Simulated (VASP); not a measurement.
# ZrS2 (P-3m1) in VASP: a series of runs, part 2 of 3

VASP 6.6.1.

### 3 Single point, r2SCAN, non-collinear spin, zero start, spin-orbit coupling (epitaxial xy strain -4.0%)

File POSCAR:

```
ZrS2
1.0
    3.5274231216      0.0000000000      0.0000000000
   -1.7637115608      3.0548380332      0.0000000000
    0.0000000000      0.0000000000      5.9612425643
Zr S
1 2
Direct
    0.0000000000      0.0000000000      0.0000000000
    0.3333333333      0.6666666667      0.2531680491
    0.6666666667      0.3333333333      0.7468319509
```

File INCAR.step1:

```
ALGO     = Normal         # electronic algorithm
EDIFF    = 1E-5           # SCF threshold, eV
ENCUT    = 550            # plane-wave cutoff, eV
GGA      = PE             # functional
GGA_COMPAT= False        
ISMEAR   = -1             # smearing method
LASPH    = True           # aspherical terms in the spheres
LCHARG   = False          # write CHGCAR
LMAXMIX  = 4              # l up to which the mixer works
LREAL    = False          # projectors in reciprocal space
LSORBIT  = True           # spin-orbit coupling
LWAVE    = True           # write WAVECAR
MAGMOM   = 0 0 0 0 0 0 0 0 0 # initial moments
NBANDS   = 37             # bands
NELM     = 200            # most SCF steps
PREC     = Accurate       # precision mode
SIGMA    = 0.02           # smearing width, eV
```

File INCAR.step2:

```
ALGO     = Normal         # electronic algorithm
EDIFF    = 1E-6           # SCF threshold, eV
ENCUT    = 550            # plane-wave cutoff, eV
GGA_COMPAT= False        
ISIF     = 2              # what is computed and relaxed
ISMEAR   = -1             # smearing method
ISTART   = 1            
LASPH    = True           # aspherical terms in the spheres
LCHARG   = True           # write CHGCAR
LMAXMIX  = 4              # l up to which the mixer works
LMIXTAU  = True         
LORBIT   = 11             # projections on sites
LORBMOM  = True         
LREAL    = False          # projectors in reciprocal space
LSORBIT  = True           # spin-orbit coupling
LVHAR    = True         
LWAVE    = False          # write WAVECAR
MAGMOM   = 0 0 0 0 0 0 0 0 0 # initial moments
METAGGA  = R2SCAN         # meta-GGA
NBANDS   = 37             # bands
NELM     = 200            # most SCF steps
PREC     = Accurate       # precision mode
SIGMA    = 0.02           # smearing width, eV
```

File KPOINTS:

```
k-points
0
Gamma
  12 12 4
```

Potentials or basis: VASP PAW PBE potentials, release 64 (Zr_sv, S).

Started as:

```console
$ cat potpaw_PBE.64/Zr_sv/POTCAR potpaw_PBE.64/S/POTCAR > POTCAR
$ cp INCAR.step1 INCAR
$ mpirun -np 1 vasp_ncl > vasp.out
$ cp INCAR.step2 INCAR
$ mpirun -np 1 vasp_ncl > vasp.out
```

OUTCAR:

```text
EDIFF = 1E-6
   ENCUT = 550
   ISIF = 2
   ISMEAR = -1
   ISTART = 1
   LASPH = True
   LORBIT = 11
   LREAL = False
   LSORBIT = True
   METAGGA = R2SCAN
   NELM = 200
   PREC = Accurate

 ion  position               nearest neighbor table
   1  0.000  0.000  0.000-   2 2.53   3 2.53   2 2.53   3 2.53   3 2.53   2 2.53
   2  0.333  0.667  0.253-   1 2.53   1 2.53   1 2.53
   3  0.667  0.333  0.747-   1 2.53   1 2.53   1 2.53

  LATTYP: Found a hexagonal cell.
 ALAT       =     3.5274231216
 C/A-ratio  =     1.6899709388

  Lattice vectors:

 A1 = (   3.5274231216,   0.0000000000,   0.0000000000)
 A2 = (  -1.7637115608,   3.0548380332,   0.0000000000)
 A3 = (   0.0000000000,   0.0000000000,   5.9612425643)

Analysis of symmetry for initial positions (statically):
=====================================================================
 Subroutine PRICEL returns:
 Original cell was already a primitive cell.

 Routine SETGRP: Setting up the symmetry group for a
 hexagonal supercell.

 Subroutine GETGRP returns: Found 12 space group operations
 (whereof 12 operations were pure point group operations)
 out of a pool of 24 trial point group operations.

The static configuration has the point symmetry D_3d.

Analysis of symmetry for dynamics (positions and initial velocities):
=====================================================================
 Subroutine PRICEL returns:
 Original cell was already a primitive cell.

 Routine SETGRP: Setting up the symmetry group for a
 hexagonal supercell.

 Subroutine GETGRP returns: Found 12 space group operations
 (whereof 12 operations were pure point group operations)
 out of a pool of 24 trial point group operations.

The dynamic configuration has the point symmetry D_3d.

Analysis of structural, dynamic, and magnetic symmetry:
=====================================================================
 Subroutine PRICEL returns:
 Original cell was already a primitive cell.

 Routine SETGRP: Setting up the symmetry group for a
 hexagonal supercell.

[... 1144 lines left out ...]
 ----------------------------------------
            0.000  -0.000   0.000

 orbital moment (y)

 # of ion     p       d       tot
 ----------------------------------------
  1        -0.000   0.000  -0.000
  2        -0.000   0.000  -0.000
  3        -0.000   0.000  -0.000
 ----------------------------------------
           -0.000   0.000  -0.000

 orbital moment (z)

 # of ion     p       d       tot
 ----------------------------------------
  1         0.000   0.000   0.000
  2         0.000   0.000   0.000
  3         0.000   0.000   0.000
 ----------------------------------------
            0.000   0.000   0.000

 Spin-Orbit-Coupling matrix elements

 Ion:    1  E_soc:     -0.1311565
 l=   1
     0.0000000    -0.0213024    -0.0213469
    -0.0213024     0.0000000    -0.0213024
    -0.0213469    -0.0213024     0.0000000
 l=   2
     0.0000000    -0.0001248     0.0000000    -0.0001248    -0.0003977
    -0.0001248     0.0000000    -0.0002877    -0.0001544    -0.0001248
     0.0000000    -0.0002877     0.0000000    -0.0002877     0.0000000
    -0.0001248    -0.0001544    -0.0002877     0.0000000    -0.0001248
    -0.0003977    -0.0001248     0.0000000    -0.0001248     0.0000000
 l=   3
     0.0000000     0.0000000     0.0000000     0.0000000     0.0000000     0.0000000     0.0000000
     0.0000000     0.0000000     0.0000000     0.0000000     0.0000000     0.0000000     0.0000000
     0.0000000     0.0000000     0.0000000     0.0000000     0.0000000     0.0000000     0.0000000
     0.0000000     0.0000000     0.0000000     0.0000000     0.0000000     0.0000000     0.0000000
[... 29 lines left out ...]
 l=   2
     0.0000000     0.0000000     0.0000000     0.0000000     0.0000000
     0.0000000     0.0000000     0.0000000     0.0000000     0.0000000
     0.0000000     0.0000000     0.0000000     0.0000000     0.0000000
     0.0000000     0.0000000     0.0000000     0.0000000     0.0000000
     0.0000000     0.0000000     0.0000000     0.0000000     0.0000000
 l=   3
     0.0000000     0.0000000     0.0000000     0.0000000     0.0000000     0.0000000     0.0000000
     0.0000000     0.0000000     0.0000000     0.0000000     0.0000000     0.0000000     0.0000000
     0.0000000     0.0000000     0.0000000     0.0000000     0.0000000     0.0000000     0.0000000
     0.0000000     0.0000000     0.0000000     0.0000000     0.0000000     0.0000000     0.0000000
     0.0000000     0.0000000     0.0000000     0.0000000     0.0000000     0.0000000     0.0000000
     0.0000000     0.0000000     0.0000000     0.0000000     0.0000000     0.0000000     0.0000000
     0.0000000     0.0000000     0.0000000     0.0000000     0.0000000     0.0000000     0.0000000

 total charge

# of ion       s       p       d       tot
------------------------------------------
    1        2.174   6.038   1.450   9.662
    2        1.340   2.450   0.000   3.790
    3        1.340   2.450   0.000   3.790
--------------------------------------------------
tot          4.853  10.938   1.450  17.241

 magnetization (x)

# of ion       s       p       d       tot
------------------------------------------
    1       -0.000  -0.000  -0.000  -0.000
    2        0.000   0.000   0.000   0.000
    3        0.000   0.000   0.000   0.000
--------------------------------------------------
tot         -0.000  -0.000  -0.000  -0.000

 magnetization (y)

# of ion       s       p       d       tot
------------------------------------------
    1        0.000  -0.000   0.000   0.000
    2        0.000   0.000   0.000   0.000
    3        0.000   0.000   0.000   0.000
--------------------------------------------------
tot          0.000  -0.000   0.000   0.000

 magnetization (z)

# of ion       s       p       d       tot
------------------------------------------
    1       -0.000  -0.000  -0.000  -0.000
    2        0.000   0.000   0.000   0.000
    3        0.000   0.000   0.000   0.000
--------------------------------------------------
tot         -0.000  -0.000  -0.000  -0.000
```

OUTCAR.step1:

```text
EDIFF = 1E-5
   ENCUT = 550
   GGA = PE
   ISMEAR = -1
   LASPH = True
   LREAL = False
   LSORBIT = True
   NELM = 200
[... 1245 lines left out ...]
     0.0000000     0.0000000     0.0000000     0.0000000     0.0000000     0.0000000     0.0000000
     0.0000000     0.0000000     0.0000000     0.0000000     0.0000000     0.0000000     0.0000000
     0.0000000     0.0000000     0.0000000     0.0000000     0.0000000     0.0000000     0.0000000
     0.0000000     0.0000000     0.0000000     0.0000000     0.0000000     0.0000000     0.0000000
     0.0000000     0.0000000     0.0000000     0.0000000     0.0000000     0.0000000     0.0000000
     0.0000000     0.0000000     0.0000000     0.0000000     0.0000000     0.0000000     0.0000000

=======================================================================

 ========================================================
```

It took 59 min on 1 thread of Oxide Virtual Turin-like, shared host; peak memory 0.53 GiB.

Results:

```yaml
Free_energy: -44.0680 eV
Pressure: 6.1 GPa
Largest_force: 0.043 eV/Å
Net_moment: 0.00 μB per cell
Valence_electrons_inside_the_program's_atomic_spheres: Zr 9.66; S 3.79
```

Forces on the atoms (eV/Å):
```
Zr   0.000  0.000  0.000
S    0.000  0.000 -0.043
S    0.000  0.000  0.043
```

Stress tensor (GPa, compression positive):
```
8.65 0.00 0.00
0.00 8.65 0.00
0.00 0.00 0.92
```

Moments on the atoms (μB; x, y, z):
```
Zr  0.00 0.00 0.00
S   0.00 0.00 0.00
S   0.00 0.00 0.00
```

Caveat: the cell differs from its parent crystal (epitaxial xy strain -4.0%); the stress differs along the axes, from 1 to 9 GPa; the PAW data sets were made with another functional, which shifts forces and pressure a little.

### 4 Single point, r2SCAN, non-collinear spin, zero start, spin-orbit coupling (epitaxial xy strain -3.0%)

File POSCAR:

```
ZrS2
1.0
    3.5641671124      0.0000000000      0.0000000000
   -1.7820835562      3.0866592627      0.0000000000
    0.0000000000      0.0000000000      5.9350537783
Zr S
1 2
Direct
    0.0000000000      0.0000000000      0.0000000000
    0.3333333333      0.6666666667      0.2515421988
    0.6666666667      0.3333333333      0.7484578012
```

File INCAR.step1:

```
  ALGO = Normal
  EDIFF = 1E-5
  ENCUT = 550
  GGA = PE
  GGA_COMPAT = False
  ISMEAR = -1
  LASPH = True
  LCHARG = False
  LMAXMIX = 4
  LREAL = False
  LSORBIT = True
  LWAVE = True
  MAGMOM = 0 0 0 0 0 0 0 0 0
  NBANDS = 37
  NELM = 200
  PREC = Accurate
  SIGMA = 0.02
```

File INCAR.step2:

```
  ALGO = Normal
  EDIFF = 1E-6
  ENCUT = 550
  GGA_COMPAT = False
  ISIF = 2
  ISMEAR = -1
  ISTART = 1
  LASPH = True
  LCHARG = True
  LMAXMIX = 4
  LMIXTAU = True
  LORBIT = 11
  LORBMOM = True
  LREAL = False
  LSORBIT = True
  LVHAR = True
  LWAVE = False
  MAGMOM = 0 0 0 0 0 0 0 0 0
  METAGGA = R2SCAN
  NBANDS = 37
  NELM = 200
  PREC = Accurate
  SIGMA = 0.02
```

KPOINTS is that of step 3.

Started as:

```console
$ cat potpaw_PBE.64/Zr_sv/POTCAR potpaw_PBE.64/S/POTCAR > POTCAR
$ cp INCAR.step1 INCAR
$ mpirun -np 1 vasp_ncl > vasp.out
$ cp INCAR.step2 INCAR
$ mpirun -np 1 vasp_ncl > vasp.out
```

It took 71 min on 1 thread of AMD EPYC 9755, shared host; peak memory 0.52 GiB.

It converged, with:

```
Free energy                                           : -44.1307 eV
Pressure                                              : 4.6 GPa
Largest force                                         : 0.044 eV/Å
Net moment                                            : 0.00 μB per cell
Valence electrons inside the program's atomic spheres : Zr 9.64; S 3.79
```

Forces in eV/Å, atoms in the order of the input:
```
Zr   0.000  0.000  0.000
S    0.000  0.000 -0.044
S    0.000  0.000  0.044
```

Stress tensor (GPa, compression positive):
```
6.47 0.00 0.00
0.00 6.47 0.00
0.00 0.00 0.91
```

Moments on the atoms (μB; x, y, z):
```
Zr  0.00 0.00 0.00
S   0.00 0.00 0.00
S   0.00 0.00 0.00
```

Caveat: the cell differs from its parent crystal (epitaxial xy strain -3.0%); the stress differs along the axes, from 1 to 6 GPa; the PAW data sets were made with another functional, which shifts forces and pressure a little.

(Continued in part 3 of 3.)
